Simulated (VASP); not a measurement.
# K2Li2C (P4/mmm) in VASP: further runs, part 2 of 2

VASP 6.6.1. The steps go on from the part before.

## 3. Single point, PBE, collinear spin

This run uses another cell than the first one, of 35.24 Å³/atom.

INCAR reads:

```
PREC = Accurate
ENCUT = 520
EDIFF = 1E-6
ISMEAR = 0
SIGMA = 0.1
LREAL = F
LASPH = T
NELM = 150
ALGO = Normal
ISIF = 2
LWAVE = F
LCHARG = T
ISPIN = 2
MAGMOM = 0 0 0 0 1
LORBIT = 11
GGA = PE
LELF = T
LVHAR = T
NBANDS = 26
```

KPOINTS reads:

```
Automatic mesh
0
Gamma
  4 4 2
```

POSCAR reads:

```
K2Li2C
1.0
    4.2184551050      0.0000000000      0.0000000000
    0.0000000000      4.2184551050      0.0000000000
    0.0000000000      0.0000000000      9.9005741784
K Li C
2 2 1
Direct
    0.0000000000      0.0000000000      0.2218820440
    0.0000000000      0.0000000000      0.7781179560
    0.0000000000      0.5000000000      0.5000000000
    0.5000000000      0.0000000000      0.5000000000
    0.0000000000      0.0000000000      0.5000000000
```

Potentials or basis: VASP PAW PBE potentials, release 64 (K_sv, Li_sv, C).

Run with:

```bash
$ cat potpaw_PBE.64/K_sv/POTCAR potpaw_PBE.64/Li_sv/POTCAR potpaw_PBE.64/C/POTCAR > POTCAR
$ mpirun -np 1 vasp_std > vasp.out
```

OUTCAR:

```text
PREC = Accurate
   ENCUT = 520
   EDIFF = 1E-6
   ISMEAR = 0
   LREAL = F
   LASPH = T
   NELM = 150
   ISIF = 2
   ISPIN = 2
   LORBIT = 11
   GGA = PE

 ion  position               nearest neighbor table
   1  0.000  0.000  0.222-   5 2.75
   2  0.000  0.000  0.778-   5 2.75
   3  0.000  0.500  0.500-   5 2.11   5 2.11
   4  0.500  0.000  0.500-   5 2.11   5 2.11
   5  0.000  0.000  0.500-   3 2.11   4 2.11   3 2.11   4 2.11   1 2.75   2 2.75

  LATTYP: Found a simple tetragonal cell.
 ALAT       =     4.2184551050
 C/A-ratio  =     2.3469668236

  Lattice vectors:

 A1 = (   4.2184551050,   0.0000000000,   0.0000000000)
 A2 = (   0.0000000000,   4.2184551050,   0.0000000000)
 A3 = (   0.0000000000,   0.0000000000,   9.9005741784)

Analysis of symmetry for initial positions (statically):
=====================================================================
 Subroutine PRICEL returns:
 Original cell was already a primitive cell.

 Routine SETGRP: Setting up the symmetry group for a
 simple tetragonal supercell.

 Subroutine GETGRP returns: Found 16 space group operations
 (whereof 16 operations were pure point group operations)
 out of a pool of 16 trial point group operations.

The static configuration has the point symmetry D_4h.

Analysis of symmetry for dynamics (positions and initial velocities):
=====================================================================
 Subroutine PRICEL returns:
 Original cell was already a primitive cell.

 Routine SETGRP: Setting up the symmetry group for a
 simple tetragonal supercell.

 Subroutine GETGRP returns: Found 16 space group operations
 (whereof 16 operations were pure point group operations)
 out of a pool of 16 trial point group operations.

The dynamic configuration has the point symmetry D_4h.

Analysis of structural, dynamic, and magnetic symmetry:
=====================================================================
 Subroutine PRICEL returns:
 Original cell was already a primitive cell.
[... 156 lines left out ...]
 fundamental gap:      0.0711788019
 Fermi energy:        -0.0659130859

 spin component 1

 k-point     1 :       0.0000    0.0000    0.0000
  band No.  band energies     occupation
      1     -44.6494      1.00000
      2     -44.6308      1.00000
      3     -31.5043      1.00000
      4     -31.5024      1.00000
      5     -15.0029      1.00000
      6     -15.0029      1.00000
[... 337 lines left out ...]
     25       5.3716      0.00000
     26       5.6121      0.00000
 Fermi energy:        -0.0659130859

 spin component 2

 k-point     1 :       0.0000    0.0000    0.0000
  band No.  band energies     occupation
      1     -44.6586      1.00000
      2     -44.6397      1.00000
      3     -31.5033      1.00000
      4     -31.5014      1.00000
      5     -15.0028      1.00000
      6     -15.0028      1.00000
[... 337 lines left out ...]
     25       5.2697      0.00000
     26       5.5518      0.00000

------------------------ aborting loop because EDIFF is reached ----------------------------------------

  FORCE on cell =-STRESS in cart. coord.  units (eV):
  Direction    XX          YY          ZZ          XY          YZ          ZX
  --------------------------------------------------------------------------------------
  -------------------------------------------------------------------------------------
  Total       -0.0591347     -0.0591347      0.2633063      0.0000000      0.0000000     -0.0000000
  in kB       -0.5377566     -0.5377566      2.3944430      0.0000000      0.0000000     -0.0000000
  external PRESSURE =       0.4396433 kB  Pullay stress =       0.0000000 kB

 VOLUME and BASIS-vectors are now :
 -----------------------------------------------------------------------------
  energy-cutoff  :      520.00
  volume of cell :      176.18
      direct lattice vectors                 reciprocal lattice vectors
     4.218455105  0.000000000  0.000000000     0.237053607  0.000000000  0.000000000
     0.000000000  4.218455105  0.000000000     0.000000000  0.237053607  0.000000000
     0.000000000  0.000000000  9.900574178     0.000000000  0.000000000  0.101004243

 POSITION                                       TOTAL-FORCE (eV/Angst)
 -----------------------------------------------------------------------------------
      0.00000      0.00000      2.19676         0.000000     -0.000000     -0.036220
      0.00000      0.00000      7.70381        -0.000000      0.000000      0.036220
      0.00000      2.10923      4.95029         0.000000     -0.000000      0.000000
      2.10923      0.00000      4.95029         0.000000     -0.000000      0.000000
      0.00000      0.00000      4.95029         0.000000     -0.000000      0.000000
 -----------------------------------------------------------------------------------
    total drift:                                0.000000      0.000000      0.000000

  FREE ENERGIE OF THE ION-ELECTRON SYSTEM (eV)
  ---------------------------------------------------
  free  energy   TOTEN  =       -12.2550815648 eV

  energy  without entropy=      -12.2280457486  energy(sigma->0) =      -12.24156366

 total charge

# of ion       s       p       d       tot
------------------------------------------
    1        1.982   5.554   0.028   7.564
    2        1.982   5.554   0.028   7.564
    3        2.039   0.066   0.000   2.105
    4        2.039   0.066   0.000   2.105
    5        0.912   1.274   0.000   2.186
--------------------------------------------------
tot          8.954  12.514   0.057  21.524

 magnetization (x)

# of ion       s       p       d       tot
------------------------------------------
    1        0.000   0.000   0.001   0.002
    2        0.000   0.000   0.001   0.002
    3       -0.001  -0.006   0.000  -0.006
    4       -0.001  -0.006   0.000  -0.006
    5       -0.003  -0.089   0.000  -0.091
--------------------------------------------------
tot         -0.004  -0.099   0.002  -0.101
```

OSZICAR:

```text
N       E                     dE             d eps       ncg     rms          rms(c)
DAV:   1     0.190117311712E+03    0.19012E+03   -0.11639E+04  1248   0.925E+02
DAV:   2     0.433841515166E+01   -0.18578E+03   -0.17466E+03  1452   0.273E+02
DAV:   3    -0.193661249519E+02   -0.23705E+02   -0.23550E+02  2066   0.677E+01
[... 24 lines left out ...]
DAV:  28    -0.122550720645E+02   -0.20488E-04   -0.59508E-05  1242   0.202E-02    0.208E-02
DAV:  29    -0.122550746762E+02   -0.26117E-05   -0.75644E-06  1392   0.864E-03    0.194E-02
DAV:  30    -0.122550779679E+02   -0.32917E-05   -0.87881E-06  1214   0.845E-03    0.186E-02
DAV:  31    -0.122550813442E+02   -0.33764E-05   -0.18701E-05  1184   0.106E-02    0.890E-03
DAV:  32    -0.122550815648E+02   -0.22057E-06   -0.64072E-06  1306   0.681E-03
   1 F= -.12255082E+02 E0= -.12241564E+02  d E =-.270358E-01  mag=    -0.2598
```

Wall time 2.6 min (1 thread of Intel Xeon Platinum 8488C (Sapphire Rapids), shared host); peak memory 0.37 GiB.

What came out:

- Free energy: -12.2551 eV
- Largest force: 0.036 eV/Å
- Net moment: -0.26 μB per cell
- Site moments: K +0.00; Li -0.01; C -0.09 μB
- Valence electrons inside the program's atomic spheres: K 7.56; Li 2.10; C 2.19

Forces on the atoms (eV/Å):
```
K    0.000  0.000 -0.036
K    0.000  0.000  0.036
Li   0.000  0.000  0.000
Li   0.000  0.000  0.000
C    0.000  0.000  0.000
```

Levels at points of the mesh, in eV from the Fermi level:
Spin up:
```csv
k point,band 12,band 13,band 14,band 15,band 16,band 17
"(0.00, 0.00, 0.00)",-1.26,-1.25,-0.17,-0.17,1.06,1.30
"(0.50, 0.00, 0.00)",-1.15,-0.29,0.13,0.88,0.93,1.67
"(0.50, 0.50, 0.00)",-0.17,-0.17,0.26,1.03,2.39,2.66
"(0.00, 0.00, 0.50)",-1.75,-0.17,-0.17,-0.13,-0.10,2.21
"(0.50, 0.00, 0.50)",-1.15,-0.46,0.13,0.78,1.39,2.18
"(0.50, 0.50, 0.50)",-0.17,-0.17,0.18,1.17,1.80,2.66
```
Spin down:
```
           k point  band 11  band 12  band 13  band 14  band 15  band 16  band 17  band 18
(0.00, 0.00, 0.00)    -7.85    -1.36    -1.19    -0.48    -0.48     1.10     1.30     3.52
(0.50, 0.00, 0.00)    -7.87    -1.29    -0.20    -0.18     0.71     0.84     1.72     2.70
(0.50, 0.50, 0.00)    -7.92    -0.42    -0.42     0.40     1.05     2.41     2.52     2.52
(0.00, 0.00, 0.50)    -7.85    -1.78    -0.47    -0.47    -0.11    -0.11     2.24     3.29
(0.50, 0.00, 0.50)    -7.87    -1.29    -0.37    -0.19     0.64     1.33     2.21     2.27
(0.50, 0.50, 0.50)    -7.92    -0.41    -0.41     0.32     1.22     1.73     2.52     2.52
```

Caveat: the k points lie up to 0.37 Å⁻¹ apart; the cutoff is under 1.25 times the usual one of these potentials, so pressure, stress and relaxed cells hold a basis-set (Pulay) error; a moment this small can come from the mesh or the smearing.
